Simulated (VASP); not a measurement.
# Zr4O (Pm-3m) in VASP: further runs

Runs on Zr4O. Level: PBE. Tasks: single point, relaxation of cell and atoms.

All numbers are computed with VASP 6.6.1; they aren't measurements. Logs are shortened: lines on timing, memory, paths and dates and some standing lists are left out, and cuts for length are marked.

## 1. The cell of the first run

The structure is cubic, space group Pm-3m (No. 221). Conventional cell: a = 4.153 Å, b = 4.153 Å, c = 4.153 Å, α = 90.00°, β = 90.00°, γ = 90.00°. Zr (site symmetry m-3m) has 6 Zr at 2.08 Å within 2.7 Å. Zr (site symmetry 4/mmm) has 2 Zr at 2.08 Å within 2.7 Å. O (site symmetry m-3m) has 20 Zr at 2.94 to 3.60 Å within 3.9 Å.

## 2. Single point, PBE

INCAR

```
PREC     = Accurate       # precision mode
ENCUT    = 600            # plane-wave cutoff, eV
EDIFF    = 1E-6           # SCF threshold, eV
ISMEAR   = 0              # smearing method
SIGMA    = 0.1            # smearing width, eV
LREAL    = False          # projectors in reciprocal space
LASPH    = True           # aspherical terms in the spheres
NELM     = 120            # most SCF steps
ALGO     = Normal         # electronic algorithm
ISIF     = 2              # what is computed and relaxed
LWAVE    = False          # write WAVECAR
LCHARG   = False          # write CHGCAR
GGA      = PE             # functional
NBANDS   = 35             # bands
GGA_COMPAT= False
```

KPOINTS

```
regular mesh
0
Gamma
  4 4 4
```

POSCAR

```
Zr4O
1.0
    4.1528122100      0.0000000000      0.0000000000
    0.0000000000      4.1528122100      0.0000000000
    0.0000000000      0.0000000000      4.1528122100
Zr O
4 1
Direct
    0.5000000000      0.5000000000      0.5000000000
    0.0000000000      0.5000000000      0.5000000000
    0.5000000000      0.0000000000      0.5000000000
    0.5000000000      0.5000000000      0.0000000000
    0.0000000000      0.0000000000      0.0000000000
```

Potentials or basis: VASP PAW PBE potentials, release 64 (Zr_sv, O).

Started as:

```bash
$ cat potpaw_PBE.64/Zr_sv/POTCAR potpaw_PBE.64/O/POTCAR > POTCAR
$ mpirun -np 1 vasp_std > vasp.out
```

OUTCAR:

```text
PREC = Accurate
   ENCUT = 600
   EDIFF = 1E-6
   ISMEAR = 0
   LREAL = False
   LASPH = True
   NELM = 120
   ISIF = 2
   GGA = PE

 ion  position               nearest neighbor table
   1  0.500  0.500  0.500-   2 2.08   3 2.08   4 2.08   4 2.08   3 2.08   2 2.08
   2  0.000  0.500  0.500-   1 2.08   1 2.08   4 2.94   4 2.94   3 2.94   3 2.94   3 2.94   4 2.94
                             4 2.94   3 2.94
   3  0.500  0.000  0.500-   1 2.08   1 2.08   4 2.94   4 2.94   2 2.94   2 2.94   4 2.94   4 2.94
                             2 2.94   2 2.94
   4  0.500  0.500  0.000-   1 2.08   1 2.08   3 2.94   2 2.94   2 2.94   3 2.94   3 2.94   3 2.94
                             2 2.94   2 2.94
   5  0.000  0.000  0.000-

  LATTYP: Found a simple cubic cell.
 ALAT       =     4.1528122100

  Lattice vectors:

 A1 = (   4.1528122100,   0.0000000000,   0.0000000000)
 A2 = (   0.0000000000,   4.1528122100,   0.0000000000)
 A3 = (   0.0000000000,   0.0000000000,   4.1528122100)

Analysis of symmetry for initial positions (statically):
=====================================================================
 Subroutine PRICEL returns:
 Original cell was already a primitive cell.

 Routine SETGRP: Setting up the symmetry group for a
 simple cubic supercell.

 Subroutine GETGRP returns: Found 48 space group operations
 (whereof 48 operations were pure point group operations)
 out of a pool of 48 trial point group operations.

The static configuration has the point symmetry O_h .

Analysis of symmetry for dynamics (positions and initial velocities):
=====================================================================
 Subroutine PRICEL returns:
 Original cell was already a primitive cell.

 Routine SETGRP: Setting up the symmetry group for a
 simple cubic supercell.

 Subroutine GETGRP returns: Found 48 space group operations
 (whereof 48 operations were pure point group operations)
 out of a pool of 48 trial point group operations.

The dynamic configuration has the point symmetry O_h .

 Subroutine INISYM returns: Found 48 space group operations
 (whereof 48 operations are pure point group operations),
 and found     1 'primitive' translations

----------------------------------------------------------------------------------------

                                     Primitive cell

  volume of cell :      71.6188

  direct lattice vectors                    reciprocal lattice vectors
     4.152812210  0.000000000  0.000000000     0.240800679  0.000000000  0.000000000
     0.000000000  4.152812210  0.000000000     0.000000000  0.240800679  0.000000000
     0.000000000  0.000000000  4.152812210     0.000000000  0.000000000  0.240800679

  length of vectors
     4.152812210  4.152812210  4.152812210     0.240800679  0.240800679  0.240800679

  position of ions in fractional coordinates (direct lattice)
     0.500000000  0.500000000  0.500000000
     0.000000000  0.500000000  0.500000000
     0.500000000  0.000000000  0.500000000
     0.500000000  0.500000000  0.000000000
     0.000000000  0.000000000  0.000000000

  ion indices of the primitive-cell ions
   primitive index   ion index
                 1           1
                 2           2
                 3           3
                 4           4
                 5           5

----------------------------------------------------------------------------------------

 KPOINTS: regular mesh

Automatic generation of k-mesh.
 Grid dimensions read from file:
 generate k-points for:    4    4    4

 Generating k-lattice:

  Cartesian coordinates                     Fractional coordinates (reciprocal lattice)
     0.060200170  0.000000000  0.000000000     0.250000000  0.000000000  0.000000000
     0.000000000  0.060200170  0.000000000     0.000000000  0.250000000  0.000000000
     0.000000000  0.000000000  0.060200170     0.000000000  0.000000000  0.250000000

  Length of vectors
     0.060200170  0.060200170  0.060200170

  Shift w.r.t. Gamma in fractional coordinates (k-lattice)
     0.000000000  0.000000000  0.000000000

 Subroutine IBZKPT returns following result:
 ===========================================

 Found     10 irreducible k-points:

 Following reciprocal coordinates:
            Coordinates               Weight
  0.000000  0.000000  0.000000      1.000000
  0.250000  0.000000  0.000000      6.000000
  0.500000  0.000000  0.000000      3.000000
  0.250000  0.250000  0.000000     12.000000
  0.500000  0.250000  0.000000     12.000000
  0.500000  0.500000  0.000000      3.000000
  0.250000  0.250000  0.250000      8.000000
  0.500000  0.250000  0.250000     12.000000
  0.500000  0.500000  0.250000      6.000000
  0.500000  0.500000  0.500000      1.000000
   k-points           NKPTS =     10   k-points in BZ     NKDIM =     10   number of bands    NBANDS=     35
   number of dos      NEDOS =    301   number of ions     NIONS =      5
   total plane-waves  NPLWV =  46656
   dimension x,y,z NGX =    36 NGY =   36 NGZ =   36
   dimension x,y,z NGXF=    72 NGYF=   72 NGZF=   72
   ions per type =               4   1
   NGX,Y,Z   is equivalent  to a cutoff of  14.41, 14.41, 14.41 a.u.
   NGXF,Y,Z  is equivalent  to a cutoff of  28.82, 28.82, 28.82 a.u.
 SYSTEM =  unknown system
   PREC   = accura    normal or accurate (medium, high low for compatibility)
   ISTART =      0    job   : 0-new  1-cont  2-samecut
   ICHARG =      2    charge: 1-file 2-atom 10-const
   ISPIN  =      1    spin polarized calculation?
   LNONCOLLINEAR =      F non collinear calculations
   LSORBIT =      F    spin-orbit coupling
   LASPH  =      T    aspherical Exc in radial PAW
   ENCUT  =  600.0 eV  44.10 Ry    6.64 a.u.   8.29  8.29  8.29*2*pi/ulx,y,z
   NELM   =    120;   NELMIN=  2; NELMDL= -5     # of ELM steps
   EDIFF  = 0.1E-05   stopping-criterion for ELM
   LREAL  =      F    real-space projection
   EDIFFG = 0.1E-04   stopping-criterion for IOM
   NSW    =      0    number of steps for IOM
   IBRION =     -1    ionic relax: 0-MD 1-quasi-New 2-CG
   NFREE  =      0    steps in history (QN), initial steepest desc. (CG)
   ISIF   =      2    stress and relaxation
   ISYM   =      2    0-nonsym 1-usesym 2-fastsym
   POTIM  = 0.5000    time-step for ionic-motion
   TEBEG  =    0.0;   TEEND  =   0.0 temperature during run
   PSTRESS=    0.0 pullay stress
   NELECT =      54.0000    total number of electrons
   NUPDOWN=      -1.0000    fix difference up-down
   EMIN   =  10.00;   EMAX   =-10.00  energy-range for DOS
   EFERMI =   0.00;   METHOD = LEGACY
   ISMEAR =     0;   SIGMA  =   0.10  broadening in eV -4-tet -1-fermi 0-gaus
   EFERMI_NEDOS =   21; number of points for ismear=-14 and -15
   IALGO  =     38    algorithm
   IMIX   =      4    mixing-type and parameters
     AMIX     =   0.40;   BMIX     =  1.00
     AMIX_MAG =   1.60;   BMIX_MAG =  1.00
  volume/ion in A,a.u.               =      14.32        96.66
  Fermi-wavevector in a.u.,A,eV,Ry     =   1.490037  2.815762 30.207805  2.220211
  Thomas-Fermi vector in A             =   2.602870
   LORBIT       =      0    0 simple, 1 ext, 2 COOP (PROOUT), +10 PAW based schemes
   GGA     = PE    functional components
   LHFCALC =     F    Hartree Fock is set to
   AEXX    =    0.0000 exact exchange contribution
   IVDW    =     0    specifies the selected vdW correction
   LEPSILON=     F    determine dielectric tensor
   LRPA    =     F    only Hartree local field effects (RPA)
 non-spin polarized calculation
 Gauss-broadening in eV      SIGMA  =   0.10
  energy-cutoff  :      600.00
  volume of cell :       71.62
 maximum number of plane-waves:      2440
 NGX is ok and might be reduce to    36
   NGX = 17   NGY = 17   NGZ = 17

 number of electron      54.0000000 magnetization

 Free energy of the ion-electron system (eV)
  ---------------------------------------------------
  ext. energy  EPLUGINS =         0.00000000
  ---------------------------------------------------
  free energy    TOTEN  =       -19.03375678 eV

  energy without entropy =      -19.00207680  energy(sigma->0) =      -19.01791679

 E-fermi :  12.3061     XC(G=0): -12.4520

 val. band max:       12.2626584293   @ k =   0.5000   0.2500   0.0000
 cond. band min:      12.3092956671   @ k =   0.2500   0.2500   0.2500
 fundamental gap:      0.0466372378
 Fermi energy:        12.3060734094

 k-point     1 :       0.0000    0.0000    0.0000
  band No.  band energies     occupation
      1     -38.8396      2.00000
      2     -36.1834      2.00000
      3     -36.1834      2.00000
      4     -33.8189      2.00000
      5     -20.1528      2.00000
      6     -20.1528      2.00000
[... 27 lines left out ...]
     34      18.5144      0.00000
     35      18.5144      0.00000

 k-point     2 :       0.2500    0.0000    0.0000
  band No.  band energies     occupation
      1     -38.6672      2.00000
      2     -36.2975      2.00000
      3     -36.1826      2.00000
      4     -34.1039      2.00000
      5     -20.1119      2.00000
      6     -20.1119      2.00000
[... 27 lines left out ...]
     34      15.3619      0.00000
     35      17.4139      0.00000

 k-point     3 :       0.5000    0.0000    0.0000
  band No.  band energies     occupation
      1     -38.4576      2.00000
      2     -36.4612      2.00000
      3     -36.1818      2.00000
      4     -34.3601      2.00000
      5     -20.0698      2.00000
      6     -20.0698      2.00000
[... 27 lines left out ...]
     34      15.6680      0.00000
     35      15.6680      0.00000
[... 191 lines left out ...]
 k-point     9 :       0.5000    0.5000    0.2500
  band No.  band energies     occupation
      1     -37.6284      2.00000
      2     -36.4573      2.00000
      3     -36.4573      2.00000
      4     -35.5642      2.00000
      5     -18.6253      2.00000
      6     -15.5865      2.00000
[... 27 lines left out ...]
     34      16.4200      0.00000
     35      16.5198      0.00000

 k-point    10 :       0.5000    0.5000    0.5000
  band No.  band energies     occupation
      1     -36.9424      2.00000
      2     -36.4560      2.00000
      3     -36.4560      2.00000
      4     -36.4560      2.00000
      5     -15.5847      2.00000
      6     -15.5847      2.00000
[... 27 lines left out ...]
     34      17.6280      0.00000
     35      17.6283      0.00000

------------------------ aborting loop because EDIFF is reached ----------------------------------------

  FORCE on cell =-STRESS in cart. coord.  units (eV):
  Direction    XX          YY          ZZ          XY          YZ          ZX
  --------------------------------------------------------------------------------------
  -------------------------------------------------------------------------------------
  Total       51.9554293     51.9554293     51.9554293      0.0000000      0.0000000     -0.0000000
  in kB     1162.2903749   1162.2903749   1162.2903749      0.0000000      0.0000000     -0.0000000
  external PRESSURE =    1162.2903749 kB  Pullay stress =       0.0000000 kB

 VOLUME and BASIS-vectors are now :
 -----------------------------------------------------------------------------
  energy-cutoff  :      600.00
  volume of cell :       71.62
      direct lattice vectors                 reciprocal lattice vectors
     4.152812210  0.000000000  0.000000000     0.240800679  0.000000000  0.000000000
     0.000000000  4.152812210  0.000000000     0.000000000  0.240800679  0.000000000
     0.000000000  0.000000000  4.152812210     0.000000000  0.000000000  0.240800679

 POSITION                                       TOTAL-FORCE (eV/Angst)
 -----------------------------------------------------------------------------------
      2.07641      2.07641      2.07641         0.000000      0.000000      0.000000
      0.00000      2.07641      2.07641         0.000000      0.000000      0.000000
      2.07641      0.00000      2.07641         0.000000      0.000000      0.000000
      2.07641      2.07641      0.00000         0.000000      0.000000      0.000000
      0.00000      0.00000      0.00000         0.000000      0.000000      0.000000
 -----------------------------------------------------------------------------------
    total drift:                                0.000000      0.000000      0.000000

  FREE ENERGIE OF THE ION-ELECTRON SYSTEM (eV)
  ---------------------------------------------------
  free  energy   TOTEN  =       -19.0337567814 eV

  energy  without entropy=      -19.0020767973  energy(sigma->0) =      -19.01791679
```

Run time: 37 s. Hardware: 1 thread of Intel Xeon 6975P-C, shared host; peak memory 0.21 GiB.

The run converged, but its numbers aren't listed here, since they failed a check.

Caveat: the k points lie up to 0.38 Å⁻¹ apart.

## 3. Single point, PBE

This run uses another cell than the first one, of 26.82 Å³/atom, 1.873 times its volume.

INCAR

```
SYSTEM = Zr4O
PREC = Accurate
ENCUT = 600
EDIFF = 1E-6
ISMEAR = 0
SIGMA = 0.1
LREAL = .False.
LASPH = .True.
NELM = 120
ALGO = Normal
ISIF = 2
LWAVE = .False.
LCHARG = .True.
GGA = PE
LELF = .True.
LVHAR = .True.
NBANDS = 35
GGA_COMPAT = .False.
```

KPOINTS

```
Automatic mesh
0
Gamma
  4 4 4
  0 0 0
```

Edit POSCAR of step 2 so:

```diff
@@ -2,5 +2,5 @@
 1.0
-    4.1528122100      0.0000000000      0.0000000000
-    0.0000000000      4.1528122100      0.0000000000
-    0.0000000000      0.0000000000      4.1528122100
+    5.1187146006      0.0000000000      0.0000000000
+    0.0000000000      5.1187146006      0.0000000000
+    0.0000000000      0.0000000000      5.1187146006
 Zr O
```

Potentials or basis: VASP PAW PBE potentials, release 64 (Zr_sv, O).

Started as:

```bash
$ cat potpaw_PBE.64/Zr_sv/POTCAR potpaw_PBE.64/O/POTCAR > POTCAR
$ mpirun -np 1 vasp_std > vasp.out
```

Run time: 84 s. Hardware: 1 thread of Intel Xeon 6975P-C, shared host; peak memory 0.27 GiB.

It converged, with:

- Free energy: -31.8608 eV
- Pressure: 0.0 GPa
- Band gap on the k mesh: zero (band 27 reaches 5.49 eV, above the bottom of band 28 at 4.63 eV)

Levels at points of the mesh, in eV from the Fermi level:
```tsv
k point	band 24	band 25	band 26	band 27	band 28	band 29	band 30	band 31
(0.00, 0.00, 0.00)	-1.51	-1.51	-1.51	-0.59	-0.55	-0.55	1.71	1.71
(0.50, 0.00, 0.00)	-1.04	-1.04	-1.04	0.17	0.28	0.29	0.29	0.66
(0.50, 0.50, 0.00)	-0.61	-0.33	-0.33	-0.27	0.33	0.71	0.71	1.10
(0.50, 0.50, 0.50)	-0.37	0.31	0.31	0.31	0.56	0.56	0.56	1.30
```

## 4. Relaxation of cell and atoms, PBE

INCAR

```
SYSTEM = Zr4O
PREC     = Accurate       ! precision mode
ENCUT    = 600            ! plane-wave cutoff, eV
EDIFF    = 1E-7           ! SCF threshold, eV
ISMEAR   = 0              ! smearing method
SIGMA    = 0.1            ! smearing width, eV
LREAL    = .FALSE.        ! projectors in reciprocal space
LASPH    = .TRUE.         ! aspherical terms in the spheres
NELM     = 120            ! most SCF steps
ALGO     = Normal         ! electronic algorithm
ISIF     = 3              ! what is computed and relaxed
LWAVE    = .FALSE.        ! write WAVECAR
LCHARG   = .FALSE.        ! write CHGCAR
GGA      = PE             ! functional
IBRION   = 2              ! ionic algorithm
NSW      = 90             ! ionic steps
EDIFFG   = -0.04          ! ionic threshold
GGA_COMPAT= .FALSE.      
NELMIN   = 4
```

KPOINTS

```
regular mesh
0
G
  4 4 4
  0 0 0
```

Edit POSCAR of step 3 so:

```diff
@@ -2,5 +2,5 @@
 1.0
-    5.1187146006      0.0000000000      0.0000000000
-    0.0000000000      5.1187146006      0.0000000000
-    0.0000000000      0.0000000000      5.1187146006
+    4.1528122100      0.0000000000      0.0000000000
+    0.0000000000      4.1528122100      0.0000000000
+    0.0000000000      0.0000000000      4.1528122100
 Zr O
```

Started as:

```bash
$ cat potpaw_PBE.64/Zr_sv/POTCAR potpaw_PBE.64/O/POTCAR > POTCAR
$ mpirun -np 1 vasp_std > vasp.out
```

Wall time 4.4 min (1 thread of Intel Xeon 6975P-C, shared host); peak memory 0.22 GiB.

Results (log left out):

| Property | Result |
| --- | --- |
| Free energy | -31.7307 eV |
| Relaxed volume | 26.36 Å³/atom |
| Relaxed cell | a = 5.089 Å, b = 5.089 Å, c = 5.089 Å, α = 90.00°, β = 90.00°, γ = 90.00° |
| Space group after relaxing (to 0.05 Å) | Pm-3m (No. 221) |
| Energy gained by relaxing | 2539.4 meV/atom |
| Ionic steps | 5 |
| Pressure after relaxing | 0.0 GPa |
| Band gap on the k mesh | zero (band 27 reaches 5.63 eV, above the bottom of band 28 at 4.75 eV) |

The path:
```tsv
step	energy change (eV)	largest force (eV/Å)	pressure (GPa)	volume (Å³)
1	0.0000	0.0000	116.24	71.62
2	-4.8715	0.0000	-15.37	242.37
3	-12.6814	0.0000	-1.49	135.11
4	-12.6938	0.0000	-0.68	133.29
5	-12.6969	0.0000	0.01	131.80
```

Final structure:
```
Zr O
1.0
     5.08906    0.00000    0.00000
     0.00000    5.08906    0.00000
     0.00000    0.00000    5.08906
Zr O
4 1
Cartesian
  2.5445 2.5445 2.5445
  0.0000 2.5445 2.5445
  2.5445 0.0000 2.5445
  2.5445 2.5445 0.0000
  0.0000 0.0000 0.0000
```

Levels at points of the mesh, in eV from the Fermi level:
```tsv
k point	band 23	band 24	band 25	band 26	band 27	band 28	band 29	band 30	band 31	band 32
(0.00, 0.00, 0.00)	-1.90	-1.55	-1.55	-1.55	-0.59	-0.58	-0.58	1.74	1.74	1.74
(0.50, 0.00, 0.00)	-1.59	-1.08	-1.08	-1.04	0.17	0.27	0.30	0.30	0.68	1.34
(0.50, 0.50, 0.00)	-1.69	-0.62	-0.33	-0.33	-0.28	0.35	0.72	0.72	1.12	1.20
(0.50, 0.50, 0.50)	-1.36	-0.39	0.30	0.30	0.30	0.56	0.56	0.56	1.41	1.98
```

Caveat: the k points lie up to 0.31 Å⁻¹ apart in the final cell; the volume moved by over 15 % at a fixed basis, so the end points are rough.
